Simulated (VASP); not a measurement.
TlCl, 2 atoms in the cell. It takes space group Amm2 (No. 38, orthorhombic). Conventional cell: a = 3.834 Å, b = 5.422 Å, c = 5.422 Å, α = 90.00°, β = 90.00°, γ = 90.00°. Tl (site symmetry mm2) has 8 Cl at 3.22 to 3.42 Å and 6 Tl at 3.83 Å within 4.2 Å. Within 4.2 Å of Cl (site symmetry mm2) lie 8 Tl at 3.22 to 3.42 Å and 6 Cl at 3.83 Å. 

| Item | Value |
| --- | --- |
| Program | VASP 6.6.1 |
| Task | single point |
| Functional | LDA |
| Potentials or basis | VASP PAW LDA potentials, release 64 (Tl_d, Cl) |
| Cutoff | 520 eV |
| k mesh | 8 × 8 × 8 |
| Occupations | gaussian, width 0.05 eV |
| Spin | no spin polarisation |
| Dipole correction | no |
| Further INCAR settings | ALGO = Normal; EDIFF = 1e-06; NBANDS = 17 |

Potentials or basis: VASP PAW LDA potentials, release 64 (Tl_d, Cl).

Command:

```bash
$ cat potpaw_LDA.64/Tl_d/POTCAR potpaw_LDA.64/Cl/POTCAR > POTCAR
$ mpirun -np 1 vasp_std > vasp.out
```

Hardware: 1 thread of AMD EPYC 9R45 (Zen 5) (shared host).

Problem. Estimate the wall time of this run.

Solution. It took 39 s on 1 thread of AMD EPYC 9R45 (Zen 5), with other jobs on the host, peak memory 0.19 GiB. Counts: scf iterations 12, k points 105.
